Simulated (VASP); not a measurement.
Runs of VASP 6.6.1 on TiCo3. The structure is that of space group Pm-3m (No. 221), or close to it. The cells are those of the table. 

```csv
task,cell,cutoff (eV),gap on the mesh (eV),pressure (GPa)
single point,"a = 3.517 Å, 4 atoms",520,none,-5.2
single point,"a = 3.473 Å, 4 atoms",520,none,4.5
relaxation of cell and atoms,"relaxed to 5 GPa from a = 3.494 Å, 4 atoms",600,none,5.0
single point,"a = 3.471 Å, 4 atoms",520,none,(a)
```

Alike in all rows: level LDA; potentials or basis VASP PAW LDA potentials, release 64 (Ti_sv, Co); no spin polarisation; k mesh 12 × 12 × 12; smearing fermi-dirac 0.15 eV.

Task: Estimate the missing entries.

Result: (a) 4.9.

Caveats: the run has no spin polarisation; the cell stands under pressure (at least some runs); the cell stands under tension (at least some runs); the cell is relaxed towards a set pressure, so the run minimises the enthalpy, not the energy (at least some runs).

A gap of «none» marks levels without a gap at the run's occupations.

Wall times with 4 atoms in the input: LDA single point (3 runs), 61 s to 3.6 min each; LDA cell relaxation, 19 min. They ran on one MPI rank of Intel Xeon Platinum 8488C (Sapphire Rapids). The times give a sense of scale, and aren't a controlled comparison. The hosts were shared with other jobs.
